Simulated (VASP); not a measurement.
Crystal: SnSe.

```
Sn Se
1.0
    -1.82112    1.82112    3.13731
     1.82112   -1.82112    3.13731
     1.82112    1.82112   -3.13731
Sn Se
1 1
Direct
  0.29191 0.29191 0.00000
  0.70809 0.70809 0.00000
```

The cell was generated, and may not be a known phase.

```yaml
Program: VASP 6.6.1
Task: relaxation of cell and atoms
Functional: PBE
Potentials_or_basis: VASP PAW PBE potentials, release 64 (Sn_d, Se)
Cutoff: 600 eV
k_mesh: 6 × 6 × 6
Occupations: gaussian, width 0.1 eV
Spin: no spin polarisation
```

At the start: pressure 35.9 GPa; volume 20.81 Å³/atom.

Task: How do energy, volume and symmetry change on relaxing?

Result: Over 17 steps the energy falls by 867.5 meV/atom and the volume is 27.79 Å³/atom (+33.5 %); space group I4mm (No. 107, to 0.1 Å) before and after.

The path:
```
step  energy change (eV)  largest force (eV/Å)  pressure (GPa)  volume (Å³)
   1              0.0000                0.4852           35.90        41.62
   2             -1.2421                0.3802           -6.53        76.05
   3             -1.6545                0.1010           -0.26        59.76
   4             -1.6545                0.0882           -0.56        60.17
   5             -1.6695                0.2098           -0.36        59.60
   6             -1.6782                0.3837            0.02        58.88
   7             -1.6911                0.3357           -0.13        58.57
   8             -1.7159                0.2219           -0.41        57.59
   9             -1.6665                0.1026            0.57        55.51
  10             -1.7160                0.2266           -0.31        57.26
  11             -1.7308                0.0699           -0.17        56.42
  12             -1.7317                0.0376           -0.08        56.16
  13             -1.7330                0.0394            0.09        55.82
  14             -1.7338                0.0435            0.41        55.26
  15             -1.7345                0.0306            0.22        55.38
  16             -1.7348                0.0191            0.02        55.52
  17             -1.7351                0.0100           -0.05        55.57
```

Final structure:
```
Sn Se
1.0
    -2.13991    2.13991    3.03393
     2.13991   -2.13991    3.03393
     2.13991    2.13991   -3.03393
Sn Se
1 1
Direct
  0.26034 0.26034 0.00000
  0.73966 0.73966 0.00000
```

Caveat: the volume moved by over 15 % at a fixed basis, so the end points are rough.

Timing: the PBE cell relaxation behind this (2 atoms in its input) took 6.6 min of wall time on one MPI rank of Intel Xeon 8259CL. Launch command: `mpirun -np 1 vasp_std > vasp.out`. The host was shared with other jobs.
